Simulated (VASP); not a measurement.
A run of VASP 6.6.1 is set up as follows.

The input INCAR:

```
PREC = Accurate
ENCUT = 520
EDIFF = 1E-6
ISMEAR = 0
SIGMA = 0.05
LREAL = False
LASPH = True
NELM = 150
ALGO = Normal
ISIF = 2
LWAVE = False
LCHARG = True
ISPIN = 2
MAGMOM = 0 0 0 0 0 0 0 0 0 0 0 0 0
LORBIT = 11
GGA = PE
IVDW = 12
LELF = True
LVHAR = True
NBANDS = 72
```

Contents of KPOINTS:

```
regular mesh
0
Gamma
  2 2 3
```

POSCAR

```
Sn4S8F
1.0
   -3.6050000000     -6.2440430000      0.0000000000
    5.4075000000     -3.1220220000      0.0000000000
    0.0000000000      0.0000000000      5.4600000000
Sn S F
4 8 1
Direct
    0.7571501631      0.4916326099      0.0113996337
    0.4954321588     -0.0018855418     -0.0049888278
    0.2440152744      0.4921512833      0.0113300366
   -0.0010949913     -0.0098192221     -0.0916589744
    0.5011656143      0.6550243254      0.7544617216
    0.5001114719      0.3253469914      0.2715677656
    0.2629272594      0.1669081405      0.7035307692
    0.1909788411      0.8298153901      0.2521291209
    0.0013534122      0.6258217385      0.7037749084
    0.0005506243      0.2900824781      0.2454496337
    0.7329880427      0.1646074700      0.7067435897
    0.8184136694      0.8254944573      0.2551362637
    0.5069246840      0.8155392484      0.3149963370
```

Potentials or basis: VASP PAW PBE potentials, release 64 (Sn_d, S, F).

Launch:

```console
$ cat potpaw_PBE.64/Sn_d/POTCAR potpaw_PBE.64/S/POTCAR potpaw_PBE.64/F/POTCAR > POTCAR
$ mpirun -np 1 vasp_std > vasp.out
```

**Question.** What does it give for the largest force?

**Answer.** 0.111 eV/Å.

**Question.** Estimate the net moment.

**Answer.** 0.00 μB per cell.

**Question.** Estimate the dispersion energy per atom.

**Answer.** -0.350 eV.

**Question.** Estimate the pressure.

**Answer.** 7.6 GPa.

Forces on the atoms (eV/Å):
```
Sn   0.010 -0.010 -0.005
Sn   0.044 -0.032 -0.097
Sn   0.014 -0.008 -0.008
Sn   0.003  0.004 -0.011
S    0.001  0.007  0.017
S   -0.018  0.013 -0.014
S   -0.020  0.017  0.006
S   -0.023 -0.005  0.008
S    0.017 -0.022  0.019
S    0.024 -0.012  0.004
S   -0.007 -0.001  0.004
S   -0.003  0.021  0.015
F   -0.041  0.027  0.062
```

Caveat: the k points lie up to 0.50 Å⁻¹ apart.

A run of the PBE+D3(BJ) single point behind this (13 atoms in its input) took 7.5 min of wall time on one MPI rank of Intel Xeon 8481C. The host was shared with other jobs.
